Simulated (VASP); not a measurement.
**YAl2N3: single point with PBE**

The system is YAl2N3.

```
CELL_PARAMETERS angstrom
-1.60297 2.01410 5.04271
1.60297 -2.01410 5.04271
1.60297 2.01410 -5.04271
ATOMIC_POSITIONS crystal
Y 0.50000 0.00000 0.50000
Al 0.81057 0.31057 0.50000
Al 0.18943 0.68943 0.50000
N 0.00000 0.50000 0.50000
N 0.30055 0.30055 0.00000
N 0.69945 0.69945 0.00000
```

The cell was generated, and may not be a known phase.

| Item | Value |
| --- | --- |
| Program | VASP 6.6.1 |
| Task | single point |
| Functional | PBE |
| Potentials or basis | VASP PAW PBE potentials, release 64 (Y_sv, Al, N) |
| Cutoff | 600 eV |
| k mesh | 4 × 4 × 4 |
| Occupations | gaussian, width 0.15 eV |
| Spin | no spin polarisation |

```yaml
Pressure: -0.2 GPa
Largest_force: 0.077 eV/Å
Band_gap_on_the_k_mesh: 0.12 eV (least direct gap 0.62 eV)
```

Forces on the atoms (eV/Å):
```
Y    0.000  0.000  0.000
Al   0.000  0.000  0.077
Al   0.000  0.000 -0.077
N    0.000  0.000  0.000
N    0.000  0.000 -0.034
N    0.000  0.000  0.034
```

Stress tensor (GPa, compression positive):
```
-0.40  0.00  0.00
 0.00 -0.26  0.00
 0.00  0.00  0.14
```

Levels at points of the mesh, in eV from the valence-band top:
```
           k point  band 14  band 15  band 16  band 17  band 18  band 19
(0.00, 0.00, 0.00)    -1.10    -0.55     0.00     1.53     3.63     3.77
(0.50, 0.00, 0.00)    -1.80    -1.58    -1.29     2.00     3.99     4.94
(0.00, 0.50, 0.00)    -2.23    -2.21    -1.49     3.02     4.40     4.61
(0.50, 0.50, 0.00)    -2.04    -0.88    -0.52     1.13     4.62     4.96
(0.50, 0.50, 0.50)    -1.52    -1.23    -0.50     0.12     3.20     3.43
```

Run time: 94 s on 1 thread of Intel(R) Xeon(R) Processor (Emerald Rapids), on a shared host, peak memory 0.36 GiB.

Caveat: the k points lie up to 0.51 Å⁻¹ apart; semilocal functionals underestimate gaps, and a narrow one can read as zero. A k mesh can miss the band edges.
